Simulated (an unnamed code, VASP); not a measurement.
Two plane-wave programs on MgO2

```xyz
12
Lattice="4.8408 0.0000 0.0000 0.0000 4.8408 0.0000 0.0000 0.0000 4.8408" Properties=species:S:1:pos:R:3 pbc="T T T"
Mg    0.0000    2.4204    2.4204
Mg    2.4204    2.4204    0.0000
Mg    2.4204    0.0000    2.4204
Mg    0.0000    0.0000    0.0000
O     1.9926    0.4278    4.4131
O     0.4278    4.4131    1.9926
O     4.4131    1.9926    0.4278
O     2.8482    2.8482    2.8482
O     1.9926    1.9926    1.9926
O     0.4278    2.8482    4.4131
O     4.4131    0.4278    2.8482
O     2.8482    4.4131    0.4278
```

Alike in both runs: functional PBEsol; k mesh 6 × 6 × 6; occupations gaussian, width 0.02 eV; no spin polarisation.

The unnamed code relaxed the structure, and its values are those at the end. VASP's run is a single point on that final structure, the one shown.

```csv
,VASP,unnamed code
version,VASP 6.6.1,unnamed code
potentials or method,"VASP PAW PBE potentials, release 64 (Mg_sv, O_h)","scalar-relativistic, plane waves, PAW"
plane-wave cutoff (eV),1340,420
valence electrons in the cell,88,88
```

|  | VASP | unnamed code | unnamed code less VASP |
| --- | --- | --- | --- |
| gap on the k mesh at the Fermi level (eV) | 3.98 | 3.97 | -0.003 |
| least direct gap on the mesh (eV) | 4.10 | 4.10 | -0.003 |
| pressure (GPa) | 0.1 | 0.0 | -0.08 |
| rms of the force components (eV/Å) | 0.007 | 0.000 | -0.0066 |

VASP's potentials were made for PBE, not for PBEsol. The functional is the same, so the differences come from potentials, cutoffs and numerics.

Cost of the runs:

|  | unnamed code | VASP |
| --- | --- | --- |
| wall time | 18 s | not given |
| run on | 4 threads | 1 core |
| processor | Arm Neoverse V1 | Intel Xeon Platinum 8259CL (Skylake/Cascade Lake) |
| launch command | `dft run input.yaml --threads 4 --pin off --max-ram 12288MiB --backend cpu --events-out ev --progress --plain --runs-dir out` | `mpirun -np 1 vasp_std > vasp.out` |

Each run was timed once on a host shared with other jobs, which can slow it. The unnamed code's time covers its whole relaxation, of 7 steps. The unnamed code was a development build. These times show the scale of the cost.
